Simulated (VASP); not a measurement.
# LiMg12: single point with PBE+D3(BJ)

LiMg12, a slab with vacuum:

```xyz
13
Lattice="6.4200 0.0000 0.0000 3.2100 5.5599 0.0000 0.0000 0.0000 17.2130" Properties=species:S:1:pos:R:3 pbc="T T T"
Mg    0.0000    0.0000    1.0000
Mg    3.2100    0.0000    1.0000
Mg    1.6050    2.7799    1.0000
Mg    4.8150    2.7799    1.0000
Mg    0.0159    1.8451    3.6209
Mg    3.2172    1.8487    3.5692
Mg    1.6206    4.6215    3.6133
Mg    4.7936    4.6411    3.5760
Mg   -0.0467    0.0256    6.3223
Mg    3.1812   -0.0366    6.0760
Mg    1.6472    2.7550    6.3021
Mg    4.8272    2.8177    6.0939
Li    3.9263    1.4025    8.4235
```

| Quantity | Value |
| --- | --- |
| Program | VASP 6.6.1 |
| Task | single point |
| Functional | PBE |
| Dispersion | D3(BJ) |
| Potentials or basis | VASP PAW PBE potentials, release 64 (Mg, Li_sv) |
| Cutoff | 520 eV |
| k mesh | 5 × 5 × 1 |
| Occupations | gaussian, width 0.1 eV |
| Spin | no spin polarisation |
| Dipole correction | no |
| Further INCAR settings | ALGO = Normal; EDIFF = 1e-07; NBANDS = 26 |

```yaml
Largest_force: 0.045 eV/Å
Band_gap_on_the_k_mesh: zero (an odd number of electrons rules out a gap without spin polarisation)
Dispersion_energy_per_atom: -0.198 eV
```

Forces on the atoms (eV/Å):
```
Mg  -0.038  0.024  0.007
Mg   0.032  0.018  0.003
Mg   0.008 -0.008  0.011
Mg   0.002 -0.040  0.005
Mg   0.000  0.001  0.000
Mg  -0.001  0.000 -0.001
Mg  -0.002  0.000  0.006
Mg   0.002  0.001 -0.002
Mg  -0.001  0.000 -0.007
Mg  -0.001 -0.001 -0.005
Mg  -0.005  0.001 -0.009
Mg   0.000 -0.001 -0.008
Li   0.004  0.005  0.002
```

Levels at points of the mesh, in eV from the Fermi level:
```
           k point  band 12  band 13  band 14  band 15  band 16  band 17
(0.00, 0.00, 0.00)    -0.85    -0.82    -0.77    -0.30    -0.26    -0.21
```

Wall time 6.6 min on 1 thread of Intel(R) Xeon(R) Platinum 8259CL CPU @ 2.50GHz (Skylake/Cascade Lake), with other jobs on the host, peak memory 0.67 GiB.

Caveat: there is no dipole correction, which matters where the two faces differ.
